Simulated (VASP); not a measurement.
Here is a VASP 6.6.1 calculation.

INCAR

```
SYSTEM = Cu3F2
PREC = Accurate ; ENCUT = 820
EDIFF = 1E-7 ; ISMEAR = 0
SIGMA = 0.1 ; LREAL = .False.
LASPH = .True. ; NELM = 120
ALGO = Normal ; ISIF = 3
LWAVE = .False. ; LCHARG = .False.
GGA = PE ; IBRION = 2
NSW = 90 ; EDIFFG = -0.04
GGA_COMPAT = .False. ; NELMIN = 4
```

KPOINTS

```
regular mesh
0
Gamma
  6 6 4
  0 0 0
```

POSCAR

```
Cu3F2
1.0
    3.5093919598      0.0000000000      0.0000000000
   -1.7546959799      3.0392225890      0.0000000000
    0.0000000000      0.0000000000      5.4600438359
Cu F
3 2
Direct
    0.0000000000      0.0000000000      0.0000000000
    0.3333333333      0.6666666667      0.6450000000
    0.6666666667      0.3333333333      0.3550000000
    0.3333333333      0.6666666667      0.2450000000
    0.6666666667      0.3333333333      0.7550000000
```

Potentials or basis: VASP PAW PBE potentials, release 64 (Cu_sv_GW, F).

Run with:

```console
$ cat potpaw_PBE.64/Cu_sv_GW/POTCAR potpaw_PBE.64/F/POTCAR > POTCAR
$ mpirun -np 1 vasp_std > vasp.out
```

Task: Predict the relaxed cell.

Result: a = 2.923 Å, b = 2.923 Å, c = 7.672 Å, α = 90.00°, β = 90.00°, γ = 120.00°.

Task: Estimate the band gap on the k mesh.

Result: Zero (an odd number of electrons rules out a gap without spin polarisation).

Task: Estimate the relaxed volume.

Result: 11.36 Å³/atom.

Task: Predict the space group after relaxing (to 0.1 Å).

Result: P-3m1 (No. 164).

Final structure:
```xyz
5
Lattice="2.9234 0.0000 0.0000 -1.4617 2.5317 0.0000 0.0000 0.0000 7.6718" Properties=species:S:1:pos:R:3 pbc="T T T"
Cu    0.0000    0.0000    0.0000
Cu    0.0000    1.6878    4.6974
Cu    1.4617    0.8439    2.9744
F     0.0000    1.6878    1.4057
F     1.4617    0.8439    6.2661
```

Caveat: a cell axis changed by over 15 % at a fixed basis, so the end point is rough. With open d or f shells a metallic result of PBE can be an artefact of self-interaction; +U or a hybrid may open a gap.

The PBE cell relaxation behind this (5 atoms in its input) took 63 min on one MPI rank of Intel Xeon 6975P-C (Granite Rapids). The host was shared with other jobs, which can slow a run.
